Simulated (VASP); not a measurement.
A run of VASP 6.6.1:

Contents of INCAR:

```
SYSTEM = ZnS
PREC = Accurate
ENCUT = 500
EDIFF = 1E-6
ISMEAR = 0
SIGMA = 0.02
LREAL = .FALSE.
LASPH = .TRUE.
NELM = 120
ALGO = Normal
ISIF = 2
LWAVE = .FALSE.
LCHARG = .FALSE.
GGA = PE
NBANDS = 26
GGA_COMPAT = .FALSE.
```

Contents of KPOINTS:

```
Automatic mesh
0
G
  9 9 6
  0 0 0
```

Contents of POSCAR:

```
ZnS
1.0
    3.8452384872      0.0000000000      0.0000000000
   -1.9226192436      3.3300742135      0.0000000000
    0.0000000000      0.0000000000      6.3057358543
Zn S
2 2
Direct
    0.3333333333      0.6666666667      0.0012305795
    0.6666666667      0.3333333333      0.5012305795
    0.3333333333      0.6666666667      0.3757694205
    0.6666666667      0.3333333333      0.8757694205
```

Potentials or basis: VASP PAW PBE potentials, release 64 (Zn, S).

Launch:

```bash
$ cat potpaw_PBE.64/Zn/POTCAR potpaw_PBE.64/S/POTCAR > POTCAR
$ mpirun -np 1 vasp_std > vasp.out
```

Hardware: 1 thread of Intel(R) Xeon(R) Platinum 8259CL CPU @ 2.50GHz (Skylake/Cascade Lake), with other jobs on the host.

Problem. Estimate the wall time of this run.

Solution. Wall time 66 s on 1 thread of Intel(R) Xeon(R) Platinum 8259CL CPU @ 2.50GHz (Skylake/Cascade Lake), on a shared host, peak memory 0.23 GiB. Counts: scf iterations 14, k points 48.
